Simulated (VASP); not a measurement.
Wanted: the native input for a VASP 6.6.1 run.

| Item | Value |
| --- | --- |
| Task | single point |
| Functional | PBE |
| Potentials or basis | VASP PAW PBE potentials, release 64 (O, La) |
| Cutoff | 520 eV |
| k mesh | 6 × 6 × 1 |
| Occupations | gaussian, width 0.05 eV |
| Spin | no spin polarisation |
| Dipole correction | yes |
| Further INCAR settings | ALGO = Normal; EDIFF = 1e-06; NBANDS = 63; NELMDL = -8 |

The structure of LaO lies in POSCAR:

```
LaO
1.0
    0.0000000000      6.8458648480      0.0000000000
   -5.9286928692     -3.4229324240      0.0000000000
    0.0000000000      0.0000000000     20.8842752580
O La
6 6
Direct
    0.6666666667      0.6666666667      0.3399794575
    0.3333333333      1.0000000000      0.3105782531
    0.0000000000      0.3333333333      0.3099195608
    0.2821021344      0.6561622202      0.4216487274
    0.0407267525      0.0512311990      0.4216487274
    0.6771711132      0.2926065809      0.4216487274
    0.3155835543      0.3149811773      0.3468292229
    1.0183521560      0.6672690437      0.3468292229
    0.6660642897      1.0177497791      0.3468292229
    0.6666666667      0.6666666667      0.4804387365
    0.3333333333      1.0000000000      0.5121820583
    0.0000000000      0.3333333333      0.4903653704
```

One way to write it, as run:

INCAR

```
ALGO = Normal
DIPOL = 0.5 0.5 0.396
EDIFF = 1E-6
ENCUT = 520
GGA = PE
GGA_COMPAT = F
IDIPOL = 3
ISIF = 2
ISMEAR = 0
LASPH = T
LCHARG = F
LDIPOL = T
LMAXMIX = 6
LREAL = F
LWAVE = F
NBANDS = 63
NELM = 200
NELMDL = -8
PREC = Accurate
SIGMA = 0.05
```

KPOINTS

```
k-points
0
Gamma
  6 6 1
```

Potentials or basis: VASP PAW PBE potentials, release 64 (O, La).

Run with:

```bash
$ cat potpaw_PBE.64/O/POTCAR potpaw_PBE.64/La/POTCAR > POTCAR
$ mpirun -np 1 vasp_std > vasp.out
```

Results of the run:

- Largest force: 0.985 eV/Å
- Band gap on the k mesh: zero (bands 51 and 52 overlap by 0.11 eV)

Caveat: spin-orbit coupling is left out, which moves the levels of the heavy elements.

Wall time 30 min on 1 thread of Oxide Virtual Turin-like Processor (shared host), peak memory 1 GiB.
